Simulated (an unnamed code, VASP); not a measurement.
# As in VASP and in the unnamed code

```
As
1.0
     3.64528    0.00000    0.00000
    -1.82264    3.15690    0.00000
     0.00000    0.00000   22.90000
As
2
Direct
  0.00000 0.00000 0.62098
  0.66667 0.33333 0.68127
```

Alike in both runs: task single point; functional PBE; k mesh 12 × 12 × 1; occupations gaussian, width 0.04 eV; no spin polarisation.

|  | VASP | unnamed code |
| --- | --- | --- |
| version | VASP 6.6.1 | unnamed code |
| potentials or method | VASP PAW PBE potentials, release 64 (As_d) | scalar-relativistic, plane waves, PAW |
| plane-wave cutoff (eV) | 400 | 420 |
| valence electrons in the cell | 30 | 30 |

The unnamed code gave:

* gap on the k mesh at the Fermi level (eV): 1.73
* least direct gap on the mesh (eV): 1.86
* rms of the force components (eV/Å): 0.001

Which values does VASP return?

gap on the k mesh at the Fermi level (eV): 1.74; least direct gap on the mesh (eV): 1.86; rms of the force components (eV/Å): 0.014.

Atom by atom the forces differ by 0.013 eV/Å (rms over components). The unnamed code's warnings: xc potential rough in thin density.

How long it took:

|  | VASP | unnamed code |
| --- | --- | --- |
| wall time | not given | 5.2 s |
| run on | 1 core | 2 threads |
| processor | Intel Xeon Platinum 8259CL (Skylake/Cascade Lake) | Intel Xeon Platinum 8259CL (Skylake/Cascade Lake) |
| launch command | `mpirun -np 1 vasp_std > vasp.out` | `dft run input.yaml --threads 2 --pin off --max-ram 5120MiB --backend cpu --events-out ev --progress --plain --runs-dir out` |

Each time is that of a single run on a host shared with other jobs, which can slow it. A run may also have computed things that aren't shown. The unnamed code was a development build. These times show the scale of the cost.
